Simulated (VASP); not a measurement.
# LiAlF4 (P4_2/mmc) in VASP: single point with LDA

Aim: the single point of LiAlF4 with LDA.

All numbers are computed with VASP 6.6.1; they aren't measurements. Logs are shortened: lines on timing, memory, paths and dates and some standing lists are left out, and cuts for length are marked.

## (1) The cell of the first run

The structure is tetragonal, space group P4_2/mmc (No. 131). Conventional cell: a = 5.502 Å, b = 5.502 Å, c = 9.382 Å, α = 90.00°, β = 90.00°, γ = 90.00°. Within 2.6 Å of Li (site symmetry mmm) lie 4 F at 1.93 Å. Al (site symmetry -4m2) has 4 F at 1.70 Å within 2.3 Å. F (site symmetry m) has 1 Al at 1.70 Å and 1 Li at 1.93 Å within 2.3 Å.

## (2) Single point, LDA

POSCAR

```
LiAlF4
1.0
    5.5024022000      0.0000000000      0.0000000000
    0.0000000000      5.5024022000      0.0000000000
    0.0000000000      0.0000000000      9.3819364000
Li Al F
2 2 8
Direct
    0.0000000000      0.5000000000      0.0000000000
    0.5000000000      0.0000000000      0.5000000000
    0.0000000000      0.0000000000      0.2500000000
    0.0000000000      0.0000000000      0.7500000000
    0.0000000000      0.2518710000      0.1458650000
    0.0000000000      0.7481290000      0.1458650000
    0.0000000000      0.2518710000      0.8541350000
    0.0000000000      0.7481290000      0.8541350000
    0.2518710000      0.0000000000      0.3541350000
    0.7481290000      0.0000000000      0.3541350000
    0.2518710000      0.0000000000      0.6458650000
    0.7481290000      0.0000000000      0.6458650000
```

INCAR.step1

```
  PREC = Accurate
  ENCUT = 520
  EDIFF = 1E-6
  ISMEAR = 0
  SIGMA = 0.02
  LREAL = False
  LASPH = True
  NELM = 60
  ALGO = Normal
  ISIF = 2
  LWAVE = False
  LCHARG = True
  NBANDS = 46
```

KPOINTS.step1

```
regular mesh
0
Gamma
  4 4 4
```

INCAR.step2

```
  PREC = Accurate
  ENCUT = 520
  EDIFF = 1E-6
  ISMEAR = -5
  SIGMA = 0.02
  LREAL = False
  LASPH = True
  NELM = 60
  ALGO = Normal
  ISIF = 2
  LWAVE = False
  LCHARG = False
  LORBIT = 11
  NEDOS = 1001
  ICHARG = 11
```

KPOINTS.step2

```
regular mesh
0
Gamma
  6 6 6
```

Potentials or basis: VASP PAW LDA potentials, release 64 (Li_sv, Al, F).

Command:

```sh
$ cat potpaw_LDA.64/Li_sv/POTCAR potpaw_LDA.64/Al/POTCAR potpaw_LDA.64/F/POTCAR > POTCAR
$ cp INCAR.step1 INCAR
$ cp KPOINTS.step1 KPOINTS
$ mpirun -np 1 vasp_std > vasp.out
$ cp INCAR.step2 INCAR
$ cp KPOINTS.step2 KPOINTS
$ mpirun -np 1 vasp_std > vasp.out
```

OUTCAR:

```text
PREC = Accurate
   ENCUT = 520
   EDIFF = 1E-6
   ISMEAR = -5
   LREAL = False
   LASPH = True
   NELM = 60
   ISIF = 2
   LORBIT = 11
   ICHARG = 11

 ion  position               nearest neighbor table
   1  0.000  0.500  0.000-   5 1.93   6 1.93   7 1.93   8 1.93
   2  0.500  0.000  0.500-   9 1.93  10 1.93  11 1.93  12 1.93
   3  0.000  0.000  0.250-   5 1.70   6 1.70   9 1.70  10 1.70
   4  0.000  0.000  0.750-   7 1.70   8 1.70  11 1.70  12 1.70
   5  0.000  0.252  0.146-   3 1.70   1 1.93
   6  0.000  0.748  0.146-   3 1.70   1 1.93
   7  0.000  0.252  0.854-   4 1.70   1 1.93
   8  0.000  0.748  0.854-   4 1.70   1 1.93
   9  0.252  0.000  0.354-   3 1.70   2 1.93
  10  0.748  0.000  0.354-   3 1.70   2 1.93
  11  0.252  0.000  0.646-   4 1.70   2 1.93
  12  0.748  0.000  0.646-   4 1.70   2 1.93

  LATTYP: Found a simple tetragonal cell.
 ALAT       =     5.5024022000
 C/A-ratio  =     1.7050619091

  Lattice vectors:

 A1 = (   5.5024022000,   0.0000000000,   0.0000000000)
 A2 = (   0.0000000000,   5.5024022000,   0.0000000000)
 A3 = (   0.0000000000,   0.0000000000,   9.3819364000)

Analysis of symmetry for initial positions (statically):
=====================================================================
 Subroutine PRICEL returns:
 Original cell was already a primitive cell.

 Routine SETGRP: Setting up the symmetry group for a
 simple tetragonal supercell.

 Subroutine GETGRP returns: Found 16 space group operations
 (whereof  8 operations were pure point group operations)
 out of a pool of 16 trial point group operations.

The static configuration has the point symmetry D_2h.
 The point group associated with its full space group is D_4h.

Analysis of symmetry for dynamics (positions and initial velocities):
=====================================================================
 Subroutine PRICEL returns:
 Original cell was already a primitive cell.

 Routine SETGRP: Setting up the symmetry group for a
 simple tetragonal supercell.

 Subroutine GETGRP returns: Found 16 space group operations
 (whereof  8 operations were pure point group operations)
 out of a pool of 16 trial point group operations.

The dynamic configuration has the point symmetry D_2h.
 The point group associated with its full space group is D_4h.

 Subroutine INISYM returns: Found 16 space group operations
 (whereof  8 operations are pure point group operations),
 and found     1 'primitive' translations

----------------------------------------------------------------------------------------

                                     Primitive cell

  volume of cell :     284.0515

  direct lattice vectors                    reciprocal lattice vectors
     5.502402200  0.000000000  0.000000000     0.181738805  0.000000000  0.000000000
     0.000000000  5.502402200  0.000000000     0.000000000  0.181738805  0.000000000
     0.000000000  0.000000000  9.381936400     0.000000000  0.000000000  0.106587804

  length of vectors
     5.502402200  5.502402200  9.381936400     0.181738805  0.181738805  0.106587804

  position of ions in fractional coordinates (direct lattice)
     0.000000000  0.500000000  0.000000000
     0.500000000  0.000000000  0.500000000
     0.000000000  0.000000000  0.250000000
     0.000000000  0.000000000  0.750000000
     0.000000000  0.251871000  0.145865000
     0.000000000  0.748129000  0.145865000
     0.000000000  0.251871000  0.854135000
     0.000000000  0.748129000  0.854135000
     0.251871000  0.000000000  0.354135000
     0.748129000  0.000000000  0.354135000
     0.251871000  0.000000000  0.645865000
     0.748129000  0.000000000  0.645865000

  ion indices of the primitive-cell ions
   primitive index   ion index
                 1           1
                 2           2
                 3           3
                 4           4
                 5           5
                 6           6
                 7           7
                 8           8
                 9           9
                10          10
                11          11
                12          12

----------------------------------------------------------------------------------------

 KPOINTS: regular mesh

Automatic generation of k-mesh.
 Grid dimensions read from file:
 generate k-points for:    6    6    6

 Generating k-lattice:

  Cartesian coordinates                     Fractional coordinates (reciprocal lattice)
     0.030289801  0.000000000  0.000000000     0.166666667  0.000000000  0.000000000
     0.000000000  0.030289801  0.000000000     0.000000000  0.166666667  0.000000000
     0.000000000  0.000000000  0.017764634     0.000000000  0.000000000  0.166666667

  Length of vectors
     0.030289801  0.030289801  0.017764634

  Shift w.r.t. Gamma in fractional coordinates (k-lattice)
     0.000000000  0.000000000  0.000000000

 TETIRR: Found    324 inequivalent tetrahedra from     1296

 Subroutine IBZKPT returns following result:
 ===========================================

 Found     40 irreducible k-points:

 Following reciprocal coordinates:
            Coordinates               Weight
  0.000000  0.000000  0.000000      1.000000
  0.166667  0.000000  0.000000      4.000000
  0.333333  0.000000  0.000000      4.000000
  0.500000  0.000000  0.000000      2.000000
  0.166667  0.166667  0.000000      4.000000
  0.333333  0.166667  0.000000      8.000000
[... 16 lines left out ...]
  0.333333  0.000000  0.333333      8.000000
  0.500000  0.000000  0.333333      4.000000
 [... further k-points ...]
   k-points           NKPTS =     40   k-points in BZ     NKDIM =     40   number of bands    NBANDS=     41
   number of dos      NEDOS =   1001   number of ions     NIONS =     12
   total plane-waves  NPLWV = 123480
   dimension x,y,z NGX =    42 NGY =   42 NGZ =   70
   dimension x,y,z NGXF=    84 NGYF=   84 NGZF=  140
   ions per type =               2   2   8
   NGX,Y,Z   is equivalent  to a cutoff of  12.69, 12.69, 12.40 a.u.
   NGXF,Y,Z  is equivalent  to a cutoff of  25.38, 25.38, 24.81 a.u.
 SYSTEM =  unknown system
   PREC   = accura    normal or accurate (medium, high low for compatibility)
   ISTART =      0    job   : 0-new  1-cont  2-samecut
   ICHARG =     11    charge: 1-file 2-atom 10-const
   ISPIN  =      1    spin polarized calculation?
   LNONCOLLINEAR =      F non collinear calculations
   LSORBIT =      F    spin-orbit coupling
   LASPH  =      T    aspherical Exc in radial PAW
   ENCUT  =  520.0 eV  38.22 Ry    6.18 a.u.  10.23 10.23 17.44*2*pi/ulx,y,z
   NELM   =     60;   NELMIN=  2; NELMDL=  0     # of ELM steps
   EDIFF  = 0.1E-05   stopping-criterion for ELM
   LREAL  =      F    real-space projection
   EDIFFG = 0.1E-04   stopping-criterion for IOM
   NSW    =      0    number of steps for IOM
   IBRION =     -1    ionic relax: 0-MD 1-quasi-New 2-CG
   NFREE  =      0    steps in history (QN), initial steepest desc. (CG)
   ISIF   =      2    stress and relaxation
   ISYM   =      2    0-nonsym 1-usesym 2-fastsym
   POTIM  = 0.5000    time-step for ionic-motion
   TEBEG  =    0.0;   TEEND  =   0.0 temperature during run
   PSTRESS=    0.0 pullay stress
   NELECT =      68.0000    total number of electrons
   NUPDOWN=      -1.0000    fix difference up-down
   EMIN   =  10.00;   EMAX   =-10.00  energy-range for DOS
   EFERMI =   0.00;   METHOD = LEGACY
   ISMEAR =    -5;   SIGMA  =   0.02  broadening in eV -4-tet -1-fermi 0-gaus
   EFERMI_NEDOS =   21; number of points for ismear=-14 and -15
   IALGO  =     38    algorithm
   IMIX   =      4    mixing-type and parameters
     AMIX     =   0.40;   BMIX     =  1.00
     AMIX_MAG =   1.60;   BMIX_MAG =  1.00
  volume/ion in A,a.u.               =      23.67       159.74
  Fermi-wavevector in a.u.,A,eV,Ry     =   1.016511  1.920927 14.058827  1.033295
  Thomas-Fermi vector in A             =   2.149859
   LORBIT       =     11    0 simple, 1 ext, 2 COOP (PROOUT), +10 PAW based schemes
   GGA     = CA    functional components
   LHFCALC =     F    Hartree Fock is set to
   AEXX    =    0.0000 exact exchange contribution
   IVDW    =     0    specifies the selected vdW correction
   LEPSILON=     F    determine dielectric tensor
   LRPA    =     F    only Hartree local field effects (RPA)
 non-spin polarized calculation
 Fermi weights with tetrahedron method with Bloechl corrections
  energy-cutoff  :      520.00
  volume of cell :      284.05
 maximum number of plane-waves:      7692
 NGX is ok and might be reduce to    42

 number of electron      67.9999988 magnetization

 Free energy of the ion-electron system (eV)
  ---------------------------------------------------
  ext. energy  EPLUGINS =         0.00000000
  ---------------------------------------------------
  free energy    TOTEN  =       -69.70255872 eV

  energy without entropy =      -69.70255872  energy(sigma->0) =      -69.70255872

 E-fermi :  -5.6703     XC(G=0):  -5.9670

 val. band max:       -5.7005480959   @ k =   0.5000   0.0000   0.0000
 cond. band min:       0.9935573893   @ k =   0.0000   0.0000   0.0000
 fundamental gap:      6.6941054852
 Fermi energy:        -5.6702590604

 k-point     1 :       0.0000    0.0000    0.0000
  band No.  band energies     occupation
      1     -45.6039      2.00000
      2     -45.6039      2.00000
      3     -25.6571      2.00000
      4     -25.5707      2.00000
      5     -25.2447      2.00000
      6     -25.1593      2.00000
[... 33 lines left out ...]
     40       5.6634      0.00000
     41       6.0172      0.00000

 k-point     2 :       0.1667    0.0000    0.0000
  band No.  band energies     occupation
      1     -45.6039      2.00000
      2     -45.6039      2.00000
      3     -25.6490      2.00000
      4     -25.5598      2.00000
      5     -25.2440      2.00000
      6     -25.1690      2.00000
[... 33 lines left out ...]
     40       5.6302      0.00000
     41       6.0292      0.00000

 k-point     3 :       0.3333    0.0000    0.0000
  band No.  band energies     occupation
      1     -45.6039      2.00000
      2     -45.6039      2.00000
      3     -25.6324      2.00000
      4     -25.5363      2.00000
      5     -25.2419      2.00000
      6     -25.1901      2.00000
[... 875 lines left out ...]
      2     -45.6039      2.00000
      3     -25.6123      2.00000
      4     -25.5652      2.00000
      5     -25.2302      2.00000
      6     -25.1800      2.00000
[... 33 lines left out ...]
     40       5.6131      0.00000
     41       5.8397      0.00000

 k-point    24 :       0.5000    0.0000    0.3333
  band No.  band energies     occupation
      1     -45.6039      2.00000
      2     -45.6039      2.00000
      3     -25.6028      2.00000
      4     -25.5537      2.00000
      5     -25.2398      2.00000
      6     -25.1731      2.00000
[... 33 lines left out ...]
     40       5.2443      0.00000
     41       5.6322      0.00000

 [... further k-points ...]

------------------------ aborting loop because EDIFF is reached ----------------------------------------

  FORCE on cell =-STRESS in cart. coord.  units (eV):
  Direction    XX          YY          ZZ          XY          YZ          ZX
  --------------------------------------------------------------------------------------
  -------------------------------------------------------------------------------------
  Total       -3.7991486     -3.7991486     -5.1413796      0.0000000      0.0000000      0.0000000
  in kB      -21.4288917    -21.4288917    -28.9996734      0.0000000      0.0000000      0.0000000
  external PRESSURE =     -23.9524856 kB  Pullay stress =       0.0000000 kB

 VOLUME and BASIS-vectors are now :
 -----------------------------------------------------------------------------
  energy-cutoff  :      520.00
  volume of cell :      284.05
      direct lattice vectors                 reciprocal lattice vectors
     5.502402200  0.000000000  0.000000000     0.181738805  0.000000000  0.000000000
     0.000000000  5.502402200  0.000000000     0.000000000  0.181738805  0.000000000
     0.000000000  0.000000000  9.381936400     0.000000000  0.000000000  0.106587804

 POSITION                                       TOTAL-FORCE (eV/Angst)
 -----------------------------------------------------------------------------------
      0.00000      2.75120      0.00000         0.000000     -0.000000      0.000000
      2.75120      0.00000      4.69097         0.000000     -0.000000      0.000000
      0.00000      0.00000      2.34548         0.000000     -0.000000      0.000000
      0.00000      0.00000      7.03645         0.000000     -0.000000      0.000000
      0.00000      1.38590      1.36850         0.000000     -0.201557      0.078983
      0.00000      4.11651      1.36850         0.000000      0.201557      0.078983
      0.00000      1.38590      8.01344         0.000000     -0.201557     -0.078983
      0.00000      4.11651      8.01344         0.000000      0.201557     -0.078983
      1.38590      0.00000      3.32247        -0.201557     -0.000000     -0.078983
      4.11651      0.00000      3.32247         0.201557     -0.000000     -0.078983
      1.38590      0.00000      6.05946        -0.201557     -0.000000      0.078983
      4.11651      0.00000      6.05946         0.201557     -0.000000      0.078983
 -----------------------------------------------------------------------------------
    total drift:                                0.000000     -0.000000     -0.000000

  FREE ENERGIE OF THE ION-ELECTRON SYSTEM (eV)
  ---------------------------------------------------
  free  energy   TOTEN  =       -69.7025587154 eV

  energy  without entropy=      -69.7025587154  energy(sigma->0) =      -69.70255872

 total charge

# of ion       s       p       d       tot
------------------------------------------
    1        2.008   0.050   0.000   2.058
    2        2.008   0.050   0.000   2.058
    3        0.333   0.448   0.000   0.781
    4        0.333   0.448   0.000   0.781
    5        1.725   4.397   0.000   6.122
    6        1.725   4.397   0.000   6.122
    7        1.725   4.397   0.000   6.122
    8        1.725   4.397   0.000   6.122
    9        1.725   4.397   0.000   6.122
   10        1.725   4.397   0.000   6.122
   11        1.725   4.397   0.000   6.122
   12        1.725   4.397   0.000   6.122
--------------------------------------------------
tot         18.479  36.175   0.000  54.654
```

Wall time 7.6 min (1 thread of Intel Xeon 6975P-C (Granite Rapids), shared host); peak memory 0.47 GiB.

Results:

```yaml
Valence_electrons_inside_the_program's_atomic_spheres: Li 2.06; Al 0.78; F 6.12
```

Caveat: the cutoff is under 1.25 times the usual one of these potentials, so pressure, stress and relaxed cells hold a basis-set (Pulay) error.
